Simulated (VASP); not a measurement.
# PtS2 in VASP: single point with revPBE+D3(BJ)

Aim: the single point of PtS2 with revPBE+D3(BJ).

Everything below comes from runs of VASP 6.6.1. Logs are shortened: lines on timing, memory, paths and dates and some standing lists are left out, and cuts for length are marked.

## (1) The cell of the first run

The cell holds a sheet with vacuum, 3 atoms: a = 3.560 Å, b = 3.560 Å, c = 16.460 Å, α = 90.00°, β = 90.00°, γ = 120.00°.

## (2) Single point, revPBE+D3(BJ)

File INCAR:

```
SYSTEM = PtS2
PREC = Accurate ; ENCUT = 400
EDIFF = 1E-6 ; ISMEAR = 0
SIGMA = 0.03 ; LREAL = .FALSE.
LASPH = .TRUE. ; NELM = 120
ALGO = Normal ; ISIF = 2
LWAVE = .FALSE. ; LCHARG = .TRUE.
LDIPOL = .TRUE. ; IDIPOL = 3
DIPOL = 0.5 0.5 0.500 ; GGA = RE
IVDW = 12 ; LELF = .TRUE.
LVHAR = .TRUE. ; LVACPOTAV = .TRUE.
NBANDS = 18 ; GGA_COMPAT = .FALSE.
NELMDL = -8
```

File KPOINTS:

```
Automatic mesh
0
G
  12 12 1
  0 0 0
```

File POSCAR:

```
PtS2
1.0
    3.5600000000      0.0000000000      0.0000000000
   -1.7800000000      3.0830504375      0.0000000000
    0.0000000000      0.0000000000     16.4600000000
S Pt
2 1
Direct
    0.3333330000      0.6666670000      0.4252733900
    0.6666670000      0.3333330000      0.5747266100
    0.0000000000      0.0000000000      0.5000000000
```

Potentials or basis: VASP PAW PBE potentials, release 64 (S, Pt).

Run with:

```bash
$ cat potpaw_PBE.64/S/POTCAR potpaw_PBE.64/Pt/POTCAR > POTCAR
$ mpirun -np 1 vasp_std > vasp.out
```

OUTCAR:

```text
SYSTEM = PtS2
   PREC = Accurate
   ENCUT = 400
   EDIFF = 1E-6
   ISMEAR = 0
   LREAL = .FALSE.
   LASPH = .TRUE.
   NELM = 120
   ISIF = 2
   GGA = RE
   IVDW = 12
   NELMDL = -8
 IVDW          = 12

 ion  position               nearest neighbor table
   1  0.333  0.667  0.425-   3 2.40   3 2.40   3 2.40
   2  0.667  0.333  0.575-   3 2.40   3 2.40   3 2.40
   3  0.000  0.000  0.500-   1 2.40   2 2.40   2 2.40   1 2.40   2 2.40   1 2.40

  LATTYP: Found a hexagonal cell.
 ALAT       =     3.5600000000
 C/A-ratio  =     4.6235955056

  Lattice vectors:

 A1 = (   3.5600000000,   0.0000000000,   0.0000000000)
 A2 = (  -1.7800000000,   3.0830504375,   0.0000000000)
 A3 = (   0.0000000000,   0.0000000000,  16.4600000000)

Analysis of symmetry for initial positions (statically):
=====================================================================
 Subroutine PRICEL returns:
 Original cell was already a primitive cell.

 Routine SETGRP: Setting up the symmetry group for a
 hexagonal supercell.

 Subroutine GETGRP returns: Found 12 space group operations
 (whereof 12 operations were pure point group operations)
 out of a pool of 24 trial point group operations.

The static configuration has the point symmetry D_3d.

Analysis of symmetry for dynamics (positions and initial velocities):
=====================================================================
 Subroutine PRICEL returns:
 Original cell was already a primitive cell.

 Routine SETGRP: Setting up the symmetry group for a
 hexagonal supercell.

 Subroutine GETGRP returns: Found 12 space group operations
 (whereof 12 operations were pure point group operations)
 out of a pool of 24 trial point group operations.

The dynamic configuration has the point symmetry D_3d.

 Subroutine INISYM returns: Found 12 space group operations
 (whereof 12 operations are pure point group operations),
 and found     1 'primitive' translations

----------------------------------------------------------------------------------------

                                     Primitive cell

  volume of cell :     180.6594

  direct lattice vectors                    reciprocal lattice vectors
     3.560000000  0.000000000  0.000000000     0.280898876  0.162177042  0.000000000
    -1.780000000  3.083050437  0.000000000     0.000000000  0.324354084  0.000000000
     0.000000000  0.000000000 16.460000000     0.000000000  0.000000000  0.060753341

  length of vectors
     3.560000000  3.560000000 16.460000000     0.324354084  0.324354084  0.060753341

  position of ions in fractional coordinates (direct lattice)
     0.333333000  0.666667000  0.425273390
     0.666667000  0.333333000  0.574726610
     0.000000000  0.000000000  0.500000000

  ion indices of the primitive-cell ions
   primitive index   ion index
                 1           1
                 2           2
                 3           3

----------------------------------------------------------------------------------------

 KPOINTS: Automatic mesh

Automatic generation of k-mesh.
 Grid dimensions read from file:
 generate k-points for:   12   12    1

 Generating k-lattice:

  Cartesian coordinates                     Fractional coordinates (reciprocal lattice)
     0.023408240  0.013514753  0.000000000     0.083333333  0.000000000  0.000000000
     0.000000000  0.027029507  0.000000000     0.000000000  0.083333333  0.000000000
     0.000000000  0.000000000  0.060753341     0.000000000  0.000000000  1.000000000

  Length of vectors
     0.027029507  0.027029507  0.060753341

  Shift w.r.t. Gamma in fractional coordinates (k-lattice)
     0.000000000  0.000000000  0.000000000

 Subroutine IBZKPT returns following result:
 ===========================================

 Found     19 irreducible k-points:

 Following reciprocal coordinates:
            Coordinates               Weight
  0.000000  0.000000  0.000000      1.000000
  0.083333  0.000000  0.000000      6.000000
  0.166667  0.000000  0.000000      6.000000
  0.250000  0.000000  0.000000      6.000000
  0.333333  0.000000  0.000000      6.000000
  0.416667  0.000000  0.000000      6.000000
[... 11 lines left out ...]
  0.333333  0.250000  0.000000     12.000000
  0.333333  0.333333  0.000000      2.000000
   k-points           NKPTS =     19   k-points in BZ     NKDIM =     19   number of bands    NBANDS=     18
   number of dos      NEDOS =    301   number of ions     NIONS =      3
   total plane-waves  NPLWV =  62208
   dimension x,y,z NGX =    24 NGY =   24 NGZ =  108
   dimension x,y,z NGXF=    48 NGYF=   48 NGZF=  216
   ions per type =               2   1
   NGX,Y,Z   is equivalent  to a cutoff of  11.21, 11.21, 10.91 a.u.
   NGXF,Y,Z  is equivalent  to a cutoff of  22.42, 22.42, 21.82 a.u.
 SYSTEM =  PtS2
   PREC   = accura    normal or accurate (medium, high low for compatibility)
   ISTART =      0    job   : 0-new  1-cont  2-samecut
   ICHARG =      2    charge: 1-file 2-atom 10-const
   ISPIN  =      1    spin polarized calculation?
   LNONCOLLINEAR =      F non collinear calculations
   LSORBIT =      F    spin-orbit coupling
   LASPH  =      T    aspherical Exc in radial PAW
   ENCUT  =  400.0 eV  29.40 Ry    5.42 a.u.   5.81  5.81 26.84*2*pi/ulx,y,z
   NELM   =    120;   NELMIN=  2; NELMDL= -8     # of ELM steps
   EDIFF  = 0.1E-05   stopping-criterion for ELM
   LREAL  =      F    real-space projection
   EDIFFG = 0.1E-04   stopping-criterion for IOM
   NSW    =      0    number of steps for IOM
   IBRION =     -1    ionic relax: 0-MD 1-quasi-New 2-CG
   NFREE  =      0    steps in history (QN), initial steepest desc. (CG)
   ISIF   =      2    stress and relaxation
   ISYM   =      2    0-nonsym 1-usesym 2-fastsym
   POTIM  = 0.5000    time-step for ionic-motion
   TEBEG  =    0.0;   TEEND  =   0.0 temperature during run
   PSTRESS=    0.0 pullay stress
   NELECT =      22.0000    total number of electrons
   NUPDOWN=      -1.0000    fix difference up-down
   EMIN   =  10.00;   EMAX   =-10.00  energy-range for DOS
   EFERMI =   0.00;   METHOD = LEGACY
   ISMEAR =     0;   SIGMA  =   0.03  broadening in eV -4-tet -1-fermi 0-gaus
   EFERMI_NEDOS =   21; number of points for ismear=-14 and -15
   IALGO  =     38    algorithm
   IMIX   =      4    mixing-type and parameters
     AMIX     =   0.40;   BMIX     =  1.00
     AMIX_MAG =   1.60;   BMIX_MAG =  1.00
  volume/ion in A,a.u.               =      60.22       406.38
  Fermi-wavevector in a.u.,A,eV,Ry     =   0.811451  1.533420  8.958791  0.658453
  Thomas-Fermi vector in A             =   1.920813
   LORBIT       =      0    0 simple, 1 ext, 2 COOP (PROOUT), +10 PAW based schemes
   GGA     = RE    functional components
   LHFCALC =     F    Hartree Fock is set to
   AEXX    =    0.0000 exact exchange contribution
   IVDW    =    12    specifies the selected vdW correction
   LEPSILON=     F    determine dielectric tensor
   LRPA    =     F    only Hartree local field effects (RPA)
 non-spin polarized calculation
 Gauss-broadening in eV      SIGMA  =   0.03
  energy-cutoff  :      400.00
  volume of cell :      180.66
 maximum number of plane-waves:      3302
 NGX is ok and might be reduce to    24

 dipolmoment           0.000000      0.000000     -0.000000 electrons x Angstroem

 number of electron      21.9999994 magnetization

 dipolmoment           0.000000      0.000000      0.000000 electrons x Angstroem

 Free energy of the ion-electron system (eV)
  ---------------------------------------------------
  ext. energy  EPLUGINS =         0.00000000
  ---------------------------------------------------
  free energy    TOTEN  =       -14.43250936 eV

  energy without entropy =      -14.43250936  energy(sigma->0) =      -14.43250936

 E-fermi :  -2.3676     XC(G=0):  -3.9389

 val. band max:       -2.5591109448   @ k =   0.1667   0.1667   0.0000
 cond. band min:      -0.7247734449   @ k =   0.2500   0.0000   0.0000
 fundamental gap:      1.8343374999
 Fermi energy:        -2.3675862858

 k-point     1 :       0.0000    0.0000    0.0000
  band No.  band energies     occupation
      1     -16.5585      2.00000
      2     -14.3399      2.00000
      3      -8.0964      2.00000
      4      -8.0964      2.00000
      5      -7.7543      2.00000
      6      -5.4159      2.00000
[... 10 lines left out ...]
     17       3.9913      0.00000
     18       5.3781      0.00000

 k-point     2 :       0.0833    0.0000    0.0000
  band No.  band energies     occupation
      1     -16.4725      2.00000
      2     -14.3604      2.00000
      3      -8.0856      2.00000
      4      -8.0418      2.00000
      5      -7.6760      2.00000
      6      -5.5477      2.00000
[... 10 lines left out ...]
     17       4.1645      0.00000
     18       5.3870      0.00000

 k-point     3 :       0.1667    0.0000    0.0000
  band No.  band energies     occupation
      1     -16.2250      2.00000
      2     -14.4170      2.00000
      3      -8.0378      2.00000
      4      -7.8953      2.00000
      5      -7.4552      2.00000
      6      -5.9821      2.00000
[... 10 lines left out ...]
     17       4.6540      0.00000
     18       5.3947      0.00000

 k-point     4 :       0.2500    0.0000    0.0000
  band No.  band energies     occupation
      1     -15.8514      2.00000
      2     -14.4938      2.00000
      3      -7.9578      2.00000
      4      -7.7132      2.00000
      5      -7.2036      2.00000
      6      -6.5623      2.00000
[... 10 lines left out ...]
     17       5.2509      0.00000
     18       5.8657      0.00000

 k-point     5 :       0.3333    0.0000    0.0000
  band No.  band energies     occupation
      1     -15.4250      2.00000
      2     -14.5655      2.00000
      3      -8.1416      2.00000
      4      -7.5777      2.00000
      5      -7.2189      2.00000
      6      -6.4848      2.00000
[... 10 lines left out ...]
     17       5.3422      0.00000
     18       6.1801      0.00000

 k-point     6 :       0.4167    0.0000    0.0000
  band No.  band energies     occupation
      1     -15.0773      2.00000
      2     -14.5985      2.00000
      3      -8.6465      2.00000
      4      -7.5236      2.00000
      5      -6.9113      2.00000
      6      -6.2407      2.00000
[... 10 lines left out ...]
     17       5.7948      0.00000
     18       6.9682      0.00000

 k-point     7 :       0.5000    0.0000    0.0000
  band No.  band energies     occupation
      1     -14.9536      2.00000
      2     -14.5903      2.00000
      3      -8.8754      2.00000
      4      -7.5141      2.00000
      5      -6.5743      2.00000
      6      -6.3236      2.00000
[... 10 lines left out ...]
     17       6.5675      0.00000
     18       6.9737      0.00000

 k-point     8 :       0.0833    0.0833    0.0000
  band No.  band energies     occupation
      1     -16.3055      2.00000
      2     -14.3990      2.00000
      3      -8.0517      2.00000
      4      -7.9447      2.00000
      5      -7.5272      2.00000
      6      -5.7332      2.00000
[... 10 lines left out ...]
     17       4.6767      0.00000
     18       5.1995      0.00000
[... 124 lines left out ...]
     17       6.2650      0.00000
     18       6.4387      0.00000

 k-point    15 :       0.3333    0.1667    0.0000
  band No.  band energies     occupation
      1     -14.9352      2.00000
      2     -14.6279      2.00000
      3      -8.3893      2.00000
      4      -7.6259      2.00000
      5      -6.8603      2.00000
      6      -6.1792      2.00000
[... 10 lines left out ...]
     17       6.2871      0.00000
     18       7.0088      0.00000

 k-point    16 :       0.4167    0.1667    0.0000
  band No.  band energies     occupation
      1     -14.8280      2.00000
      2     -14.6174      2.00000
      3      -8.5746      2.00000
      4      -7.6245      2.00000
      5      -6.6906      2.00000
      6      -6.1430      2.00000
[... 10 lines left out ...]
     17       6.6216      0.00000
     18       6.7680      0.00000

 k-point    17 :       0.2500    0.2500    0.0000
  band No.  band energies     occupation
      1     -14.9283      2.00000
      2     -14.6411      2.00000
      3      -8.1209      2.00000
      4      -7.6298      2.00000
      5      -7.1075      2.00000
      6      -6.2757      2.00000
[... 10 lines left out ...]
     17       6.9825      0.00000
     18       7.0236      0.00000

 k-point    18 :       0.3333    0.2500    0.0000
  band No.  band energies     occupation
      1     -14.7373      2.00000
      2     -14.6499      2.00000
      3      -8.2152      2.00000
      4      -7.6605      2.00000
      5      -7.2016      2.00000
      6      -6.0867      2.00000
[... 10 lines left out ...]
     17       6.8198      0.00000
     18       7.2601      0.00000

 k-point    19 :       0.3333    0.3333    0.0000
  band No.  band energies     occupation
      1     -14.6600      2.00000
      2     -14.6599      2.00000
      3      -7.8945      2.00000
      4      -7.6754      2.00000
      5      -7.6754      2.00000
      6      -5.9954      2.00000
[... 10 lines left out ...]
     17       6.9573      0.00000
     18       6.9878      0.00000

------------------------ aborting loop because EDIFF is reached ----------------------------------------

 Edisp (eV)   -1.68401

 E8    (eV) :    -1.1783

  FORCE on cell =-STRESS in cart. coord.  units (eV):
  Direction    XX          YY          ZZ          XY          YZ          ZX
  --------------------------------------------------------------------------------------
  -------------------------------------------------------------------------------------
  Total      -0.83927    -0.83927     0.01645    -0.00000     0.00000    -0.00000
  in kB      -7.44307    -7.44307     0.14589    -0.00000     0.00000    -0.00000
  external pressure =       -4.91 kB  Pullay stress =        0.00 kB

 VOLUME and BASIS-vectors are now :
 -----------------------------------------------------------------------------
  energy-cutoff  :      400.00
  volume of cell :      180.66
      direct lattice vectors                 reciprocal lattice vectors
     3.560000000  0.000000000  0.000000000     0.280898876  0.162177042  0.000000000
    -1.780000000  3.083050437  0.000000000     0.000000000  0.324354084  0.000000000
     0.000000000  0.000000000 16.460000000     0.000000000  0.000000000  0.060753341

 POSITION                                       TOTAL-FORCE (eV/Angst)
 -----------------------------------------------------------------------------------
     -0.00000      2.05537      7.00000         0.000000      0.000000     -0.021159
      1.78000      1.02768      9.46000        -0.000000      0.000000      0.021159
      0.00000      0.00000      8.23000        -0.000000      0.000000      0.000000
 -----------------------------------------------------------------------------------
    total drift:                                0.000000      0.000000      0.000000

  FREE ENERGIE OF THE ION-ELECTRON SYSTEM (eV)
  ---------------------------------------------------
  free  energy   TOTEN  =       -16.1165206003 eV

  energy  without entropy=      -16.1165206003  energy(sigma->0) =      -16.11652060

 vacuum level on the upper side and lower side of the slab         3.695         3.695
```

Run time: 52 s. Hardware: 1 thread of Intel Xeon 8481C, shared host; peak memory 0.26 GiB.

What came out:

```
Free energy                : -16.1165 eV
Largest force              : 0.021 eV/Å
Band gap on the k mesh     : 1.83 eV (least direct gap 1.98 eV)
Dispersion energy per atom : -0.561 eV
```

Forces in eV/Å, atoms in the order of the input:
```
S    0.000  0.000 -0.021
S    0.000  0.000  0.021
Pt   0.000  0.000  0.000
```

Caveat: the PAW data sets were made with another functional, which shifts forces and pressure a little; spin-orbit coupling is left out, which moves the levels of the heavy elements.
